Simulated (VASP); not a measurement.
# MgS (I-4m2) in VASP: further runs, part 2 of 2

VASP 6.6.1. The steps go on from the part before.

## Step 4: Single point, PBEsol (strained cell)

Contents of INCAR:

```
SYSTEM = MgS
PREC     = Accurate       ! precision mode
ENCUT    = 600            ! plane-wave cutoff, eV
EDIFF    = 1E-6           ! SCF threshold, eV
ISMEAR   = 0              ! smearing method
SIGMA    = 0.02           ! smearing width, eV
LREAL    = .FALSE.        ! projectors in reciprocal space
LASPH    = .TRUE.         ! aspherical terms in the spheres
NELM     = 120            ! most SCF steps
ALGO     = Normal         ! electronic algorithm
ISIF     = 2              ! what is computed and relaxed
LWAVE    = .FALSE.        ! write WAVECAR
LCHARG   = .FALSE.        ! write CHGCAR
GGA      = PS             ! functional
NBANDS   = 11             ! bands
GGA_COMPAT= .FALSE.
```

Contents of KPOINTS:

```
regular mesh
0
G
  6 6 6
  0 0 0
```

Contents of POSCAR:

```
MgS
1.0
    0.0000000000      2.7974445212      2.8660944701
    2.7974445212      0.0000000000      2.8660944701
    2.7974445212      2.7974445212      0.0000000000
Mg S
1 1
Direct
    0.0000000000      0.0000000000      0.0000000000
    0.2500000000      0.2500000000      0.2500000000
```

Potentials or basis: VASP PAW PBE potentials, release 64 (Mg, S).

Launch:

```sh
> cat potpaw_PBE.64/Mg/POTCAR potpaw_PBE.64/S/POTCAR > POTCAR
> mpirun -np 1 vasp_std > vasp.out
```

OUTCAR:

```text
SYSTEM = MgS
   PREC = Accurate
   ENCUT = 600
   EDIFF = 1E-6
   ISMEAR = 0
   LREAL = .FALSE.
   LASPH = .TRUE.
   NELM = 120
   ISIF = 2
   GGA = PS

 ion  position               nearest neighbor table
   1  0.000  0.000  0.000-   2 2.44   2 2.44   2 2.44   2 2.44
   2  0.250  0.250  0.250-   1 2.44   1 2.44   1 2.44   1 2.44

  LATTYP: Found a body centered tetragonal cell.
 ALAT       =     3.9561839819
 C/A-ratio  =     1.4489186970

  Lattice vectors:

 A1 = (  -2.7974445212,   0.0000000000,   2.8660944701)
 A2 = (   2.7974445212,   0.0000000000,   2.8660944701)
 A3 = (   0.0000000000,   2.7974445212,  -2.8660944701)

Analysis of symmetry for initial positions (statically):
=====================================================================
 Subroutine PRICEL returns:
 Original cell was already a primitive cell.

 Routine SETGRP: Setting up the symmetry group for a
 body centered tetragonal supercell.

 Subroutine GETGRP returns: Found  8 space group operations
 (whereof  8 operations were pure point group operations)
 out of a pool of 16 trial point group operations.

The static configuration has the point symmetry D_2d.

Analysis of symmetry for dynamics (positions and initial velocities):
=====================================================================
 Subroutine PRICEL returns:
 Original cell was already a primitive cell.

 Routine SETGRP: Setting up the symmetry group for a
 body centered tetragonal supercell.

 Subroutine GETGRP returns: Found  8 space group operations
 (whereof  8 operations were pure point group operations)
 out of a pool of 16 trial point group operations.

The dynamic configuration has the point symmetry D_2d.

 Subroutine INISYM returns: Found  8 space group operations
 (whereof  8 operations are pure point group operations),
 and found     1 'primitive' translations

----------------------------------------------------------------------------------------

                                     Primitive cell

  volume of cell :      44.8584

[... 117 lines left out ...]
   LEPSILON=     F    determine dielectric tensor
   LRPA    =     F    only Hartree local field effects (RPA)
 non-spin polarized calculation
 Gauss-broadening in eV      SIGMA  =   0.02
  energy-cutoff  :      600.00
  volume of cell :       44.86
 maximum number of plane-waves:      1516
   NGX = 15   NGY = 15   NGZ = 15

 number of electron       7.9999999 magnetization

 Free energy of the ion-electron system (eV)
  ---------------------------------------------------
  ext. energy  EPLUGINS =         0.00000000
  ---------------------------------------------------
  free energy    TOTEN  =        -8.91615243 eV

  energy without entropy =       -8.91615243  energy(sigma->0) =       -8.91615243

 E-fermi :   1.2273     XC(G=0):  -8.6212

 val. band max:        1.0972344864   @ k =   0.0000   0.0000   0.0000
 cond. band min:       4.4238382477   @ k =   0.0000   0.0000   0.0000
 fundamental gap:      3.3266037613
 Fermi energy:         1.2272805576

 k-point     1 :       0.0000    0.0000    0.0000
  band No.  band energies     occupation
      1     -10.2329      2.00000
      2       1.0305      2.00000
      3       1.0972      2.00000
      4       1.0972      2.00000
      5       4.4238      0.00000
      6       8.9620      0.00000
      7       8.9863      0.00000
      8       8.9863      0.00000
      9      11.6649      0.00000
     10      12.0898      0.00000
     11      14.5018      0.00000
[... 309 lines left out ...]
 k-point    24 :       0.5000    0.0000    0.3333
  band No.  band energies     occupation
      1      -9.3445      2.00000
      2      -1.5789      2.00000
      3      -0.3606      2.00000
      4       0.1340      2.00000
      5       5.4854      0.00000
      6       7.3418      0.00000
      7      10.5460      0.00000
      8      11.4142      0.00000
      9      12.8070      0.00000
     10      14.6368      0.00000
     11      15.6739      0.00000

 [... further k-points ...]

------------------------ aborting loop because EDIFF is reached ----------------------------------------

  FORCE on cell =-STRESS in cart. coord.  units (eV):
  Direction    XX          YY          ZZ          XY          YZ          ZX
  --------------------------------------------------------------------------------------
  -------------------------------------------------------------------------------------
  Total        0.1242220      0.1242220     -0.0175158      0.0000000      0.0000000     -0.0000000
  in kB        4.4367563      4.4367563     -0.6255990      0.0000000      0.0000000     -0.0000000
  external PRESSURE =       2.7493046 kB  Pullay stress =       0.0000000 kB

 VOLUME and BASIS-vectors are now :
 -----------------------------------------------------------------------------
  energy-cutoff  :      600.00
  volume of cell :       44.86
      direct lattice vectors                 reciprocal lattice vectors
     0.000000000  2.797444521  2.866094470    -0.178734554  0.178734554  0.174453426
     2.797444521  0.000000000  2.866094470     0.178734554 -0.178734554  0.174453426
     2.797444521  2.797444521  0.000000000     0.178734554  0.178734554 -0.174453426

 POSITION                                       TOTAL-FORCE (eV/Angst)
 -----------------------------------------------------------------------------------
      0.00000      0.00000      0.00000        -0.000000     -0.000000      0.000000
      1.39872      1.39872      1.43305         0.000000      0.000000     -0.000000
 -----------------------------------------------------------------------------------
    total drift:                               -0.000000     -0.000000     -0.000000

  FREE ENERGIE OF THE ION-ELECTRON SYSTEM (eV)
  ---------------------------------------------------
  free  energy   TOTEN  =        -8.9161524250 eV

  energy  without entropy=       -8.9161524250  energy(sigma->0) =       -8.91615243
```

OSZICAR:

```text
N       E                     dE             d eps       ncg     rms          rms(c)
DAV:   1     0.253587939518E+02    0.25359E+02   -0.36600E+03   668   0.651E+02
DAV:   2    -0.738430815980E+01   -0.32743E+02   -0.31312E+02   814   0.102E+02
DAV:   3    -0.938387957880E+01   -0.19996E+01   -0.19964E+01   839   0.275E+01
DAV:   4    -0.939937150452E+01   -0.15492E-01   -0.15490E-01   807   0.286E+00
DAV:   5    -0.939955980535E+01   -0.18830E-03   -0.18830E-03   846   0.318E-01    0.375E+00
DAV:   6    -0.895455346110E+01    0.44501E+00   -0.10883E+00   729   0.383E+00    0.273E+00
DAV:   7    -0.891494055826E+01    0.39613E-01   -0.23466E-01   777   0.193E+00    0.206E+00
DAV:   8    -0.891678732431E+01   -0.18468E-02   -0.14980E-02   747   0.735E-01    0.105E+00
DAV:   9    -0.891606706327E+01    0.72026E-03   -0.18805E-03   767   0.214E-01    0.354E-01
DAV:  10    -0.891614095791E+01   -0.73895E-04   -0.22895E-04   777   0.738E-02    0.310E-02
DAV:  11    -0.891615301556E+01   -0.12058E-04   -0.11747E-05   792   0.182E-02    0.497E-02
DAV:  12    -0.891615242501E+01    0.59055E-06   -0.13766E-06   779   0.513E-03
   1 F= -.89161524E+01 E0= -.89161524E+01  d E =-.454012E-22
```

stdout:

```text
POSCAR found type information on POSCAR MgS
 POSCAR found :  2 types and       2 ions
 scaLAPACK will be used
 -----------------------------------------------------------------------------
|                                                                             |
|                                                                             |
|     You enforced a specific xc type in the INCAR file but a different       |
|     I HOPE YOU KNOW WHAT YOU ARE DOING!                                     |
|                                                                             |
 -----------------------------------------------------------------------------

 LDA part: xc-table for (Slater+PW92), standard interpolation
 POSCAR, INCAR and KPOINTS ok, starting setup
 FFT: planning ... GRIDC
 FFT: planning ... GRID_SOFT
 FFT: planning ... GRID
 WAVECAR not read
 entering main loop
```

Wall time 12 s (1 thread of Intel Xeon 8481C, shared host); peak memory 0.18 GiB.

What came out:

```yaml
Free_energy: -8.9162 eV
Pressure: 0.3 GPa
Band_gap_on_the_k_mesh: 3.33 eV
```

Stress tensor (GPa, compression positive):
```
 0.44  0.00  0.00
 0.00  0.44  0.00
 0.00  0.00 -0.06
```

Levels at points of the mesh, in eV from the valence-band top:
| k point | band 1 | band 2 | band 3 | band 4 | band 5 | band 6 | band 7 | band 8 | band 9 |
| --- | --- | --- | --- | --- | --- | --- | --- | --- | --- |
| (0.00, 0.00, 0.00) | -11.33 | -0.07 | 0.00 | 0.00 | 3.33 | 7.86 | 7.89 | 7.89 | 10.57 |
| (0.50, 0.00, 0.00) | -10.62 | -3.25 | -0.42 | -0.29 | 5.00 | 7.43 | 7.65 | 8.46 | 12.76 |
| (0.50, 0.50, 0.00) | -10.42 | -2.98 | -1.01 | -1.01 | 3.72 | 5.65 | 10.92 | 12.30 | 12.30 |
| (0.50, 0.00, 0.50) | -10.38 | -2.87 | -1.13 | -1.12 | 3.66 | 5.48 | 11.20 | 11.95 | 12.43 |

Caveat: the cell differs from its parent crystal (strained cell); the PAW data sets were made with another functional, which shifts forces and pressure a little. A k mesh can miss the band edges.

## Step 5: Relaxation of the atoms, PBEsol (strained cell)

Contents of INCAR:

```
SYSTEM = MgS
  PREC = Accurate
  ENCUT = 520
  EDIFF = 1E-7
  ISMEAR = 0
  SIGMA = 0.02
  LREAL = .False.
  LASPH = .True.
  NELM = 120
  ALGO = Normal
  ISIF = 2
  LWAVE = .False.
  LCHARG = .False.
  GGA = PS
  IBRION = 2
  NSW = 60
  EDIFFG = -0.002
  GGA_COMPAT = .False.
  NELMIN = 4
```

Contents of KPOINTS:

```
regular mesh
0
Gamma
  6 6 6
  0 0 0
```

Contents of POSCAR:

```
MgS
1.0
    0.0000000000      2.7974445212      2.8426557458
    2.7974445212      0.0000000000      2.8426557458
    2.7974445212      2.7974445212      0.0000000000
Mg S
1 1
Direct
    0.0000000000      0.0000000000      0.0000000000
    0.2500000000      0.2500000000      0.2500000000
```

Potentials or basis: VASP PAW PBE potentials, release 64 (Mg, S).

Launch:

```sh
> cat potpaw_PBE.64/Mg/POTCAR potpaw_PBE.64/S/POTCAR > POTCAR
> mpirun -np 1 vasp_std > vasp.out
```

OUTCAR:

```text
SYSTEM = MgS
   PREC = Accurate
   ENCUT = 520
   EDIFF = 1E-7
   ISMEAR = 0
   LREAL = .False.
   LASPH = .True.
   NELM = 120
   ISIF = 2
   GGA = PS
   IBRION = 2
   NSW = 60
   EDIFFG = -0.002
   NELMIN = 4

 ion  position               nearest neighbor table
   1  0.000  0.000  0.000-   2 2.44   2 2.44   2 2.44   2 2.44
   2  0.250  0.250  0.250-   1 2.44   1 2.44   1 2.44   1 2.44

  LATTYP: Found a body centered tetragonal cell.
 ALAT       =     3.9561839819
 C/A-ratio  =     1.4370695391

  Lattice vectors:

 A1 = (  -2.7974445212,   0.0000000000,   2.8426557458)
 A2 = (   2.7974445212,   0.0000000000,   2.8426557458)
 A3 = (   0.0000000000,   2.7974445212,  -2.8426557458)

Analysis of symmetry for initial positions (statically):
=====================================================================
 Subroutine PRICEL returns:
 Original cell was already a primitive cell.

 Routine SETGRP: Setting up the symmetry group for a
[... 173 lines left out ...]
 cond. band min:       4.5171383612   @ k =   0.0000   0.0000   0.0000
 fundamental gap:      3.3763363980
 Fermi energy:         1.2289356009

 k-point     1 :       0.0000    0.0000    0.0000
  band No.  band energies     occupation
      1     -10.2095      2.00000
      2       1.0973      2.00000
      3       1.1408      2.00000
      4       1.1408      2.00000
      5       4.5171      0.00000
      6       9.0384      0.00000
      7       9.0550      0.00000
      8       9.0550      0.00000
[... 243 lines left out ...]
 k-point    24 :       0.5000    0.0000    0.3333
  band No.  band energies     occupation
      1      -9.3089      2.00000
      2      -1.5577      2.00000
      3      -0.3187      2.00000
      4       0.1894      2.00000
      5       5.5424      0.00000
      6       7.4318      0.00000
      7      10.6480      0.00000
      8      11.5109      0.00000

 [... further k-points ...]

------------------------ aborting loop because EDIFF is reached ----------------------------------------

  FORCE on cell =-STRESS in cart. coord.  units (eV):
  Direction    XX          YY          ZZ          XY          YZ          ZX
  --------------------------------------------------------------------------------------
  -------------------------------------------------------------------------------------
  Total        0.2418046      0.2418046      0.1542527      0.0000000     -0.0000000      0.0000000
  in kB        8.7075906      8.7075906      5.5547703      0.0000000     -0.0000000      0.0000000
  external PRESSURE =       7.6566505 kB  Pullay stress =       0.0000000 kB

 VOLUME and BASIS-vectors are now :
 -----------------------------------------------------------------------------
  energy-cutoff  :      520.00
  volume of cell :       44.49
      direct lattice vectors                 reciprocal lattice vectors
     0.000000000  2.797444521  2.842655746    -0.178734554  0.178734554  0.175891858
     2.797444521  0.000000000  2.842655746     0.178734554 -0.178734554  0.175891858
     2.797444521  2.797444521  0.000000000     0.178734554  0.178734554 -0.175891858

 POSITION                                       TOTAL-FORCE (eV/Angst)
 -----------------------------------------------------------------------------------
      0.00000      0.00000      0.00000        -0.000000     -0.000000      0.000000
      1.39872      1.39872      1.42133         0.000000      0.000000     -0.000000
 -----------------------------------------------------------------------------------
    total drift:                                0.000000      0.000000      0.000000

  FREE ENERGIE OF THE ION-ELECTRON SYSTEM (eV)
  ---------------------------------------------------
  free  energy   TOTEN  =        -8.9150708328 eV

  energy  without entropy=       -8.9150708328  energy(sigma->0) =       -8.91507083

 reached required accuracy - stopping structural energy minimisation
```

CONTCAR:

```text
MgS
   1.00000000000000
     0.0000000000000000    2.7974445212000001    2.8426557458000001
     2.7974445212000001    0.0000000000000000    2.8426557458000001
     2.7974445212000001    2.7974445212000001    0.0000000000000000
  Mg              S
     1     1
Direct
     0.0000000000000000    0.0000000000000000    0.0000000000000000
     0.2500000000000000    0.2500000000000000    0.2500000000000000

  0.00000000E+00  0.00000000E+00  0.00000000E+00
  0.00000000E+00  0.00000000E+00  0.00000000E+00
```

It took 12 s on 1 thread of Intel Xeon 8481C, shared host; peak memory 0.17 GiB.

Results:

| Item | Value |
| --- | --- |
| Free energy | -8.9151 eV |
| Pressure after relaxing | 0.8 GPa |
| Band gap on the k mesh | 3.38 eV |

Final structure:
```yaml
crystal:
  lattice:
    - [0.00000, 2.79744, 2.84266]
    - [2.79744, 0.00000, 2.84266]
    - [2.79744, 2.79744, 0.00000]
  atoms:
    - { symbol: Mg, position: [0.00000, 0.00000, 0.00000] }
    - { symbol: S, position: [0.25000, 0.25000, 0.25000] }
```

Caveat: the cell differs from its parent crystal (strained cell); the PAW data sets were made with another functional, which shifts forces and pressure a little.

## Step 6: Summary

```csv
task,cell,cutoff (eV),gap on the mesh (eV),pressure (GPa)
single point,"a = 3.988, b = 3.988, c = 3.956 Å, angles 60.3, 60.3, 59.5°, 2 atoms",600,3.38,0.8
single point,"a = 3.997, b = 3.997, c = 3.956 Å, angles 60.3, 60.3, 59.3°, 2 atoms",600,3.35,0.5
single point,"a = 4.005, b = 4.005, c = 3.956 Å, angles 60.4, 60.4, 59.2°, 2 atoms",600,3.33,0.3
relaxation of the atoms,"atoms relaxed from a = 3.988, b = 3.988, c = 3.956 Å, angles 60.3, 60.3, 59.5°, 2 atoms",520,3.38,0.8
```

Alike in all rows: level PBEsol; potentials or basis VASP PAW PBE potentials, release 64 (Mg, S); no spin polarisation; k mesh 6 × 6 × 6; smearing gaussian 0.02 eV.

Caveats: the PAW data sets were made with another functional, which shifts forces and pressure a little.

Total energies depend on the potentials used, so only differences within one code and one set of settings carry meaning.
